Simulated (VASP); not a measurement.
The system is Ge.

```
Ge
1.0
     3.10778   -1.75114    0.00000
     3.10778    1.75114    0.00000
    -0.12882    0.00000    4.33302
Ge
3
Direct
  0.31769 0.31769 0.68403
  0.68231 0.68231 0.31597
  0.00000 0.00000 0.00000
```

The cell was generated, and may not be a known phase.

```yaml
Program: VASP 6.6.1
Task: relaxation of cell and atoms
Functional: PBE
Potentials_or_basis: VASP PAW PBE potentials, release 64 (Ge_d)
Cutoff: 600 eV
k_mesh: 6 × 6 × 4
Occupations: gaussian, width 0.1 eV
Spin: no spin polarisation
```

At the start: pressure 29.1 GPa; volume 15.72 Å³/atom.

**Question.** Where does the relaxation end?

**Answer.** Over 23 steps the energy falls by 326.4 meV/atom and the volume is 19.82 Å³/atom (+26.1 %); space group C2/m (No. 12, to 0.1 Å) before, Pm-3m (No. 221, to 0.1 Å).

Step by step:
```tsv
step	energy change (eV)	largest force (eV/Å)	pressure (GPa)	volume (Å³)
1	0.0000	0.7406	29.06	47.16
2	-0.7146	0.0575	-7.11	69.41
3	-0.9550	0.1330	0.12	59.93
4	-0.9551	0.1251	-0.17	60.20
5	-0.9572	0.1215	-0.22	60.14
6	-0.9616	0.1243	-0.04	59.95
7	-0.9604	0.1187	0.29	59.56
8	-0.9628	0.1285	-0.02	59.80
9	-0.9645	0.1208	-0.08	59.74
10	-0.9688	0.0979	0.24	59.59
11	-0.9716	0.0303	0.56	59.27
12	-0.9717	0.0487	0.49	59.34
13	-0.9741	0.0220	0.25	59.60
14	-0.9747	0.0267	-0.06	59.93
15	-0.9748	0.0218	-0.28	59.89
16	-0.9747	0.0141	0.08	59.75
17	-0.9748	0.0206	-0.43	59.85
18	-0.9748	0.0150	-0.26	59.80
19	-0.9757	0.0180	-0.01	59.63
20	-0.9763	0.0238	0.24	59.43
21	-0.9764	0.0286	0.25	59.33
22	-0.9774	0.0295	0.45	59.37
23	-0.9793	0.0348	0.22	59.47
```

Final structure:
```
Ge
1.0
     3.30917   -1.90713    0.05007
     3.30917    1.90713    0.05007
    -0.06880    0.00000    4.71090
Ge
3
Direct
  0.33457 0.33457 0.66571
  0.66543 0.66543 0.33429
  0.00000 0.00000 0.00000
```

Caveat: the k points lie up to 0.33 Å⁻¹ apart in the final cell, too coarse for converged energies and pressures of a metal; the volume moved by over 15 % at a fixed basis, so the end points are rough.

Timing: the PBE cell relaxation behind this (3 atoms in its input) took 5.8 min on one MPI rank of Intel Xeon 6975P-C (Granite Rapids). The command was `mpirun -np 1 vasp_std > vasp.out`. The host was shared with other jobs, which can slow a run.
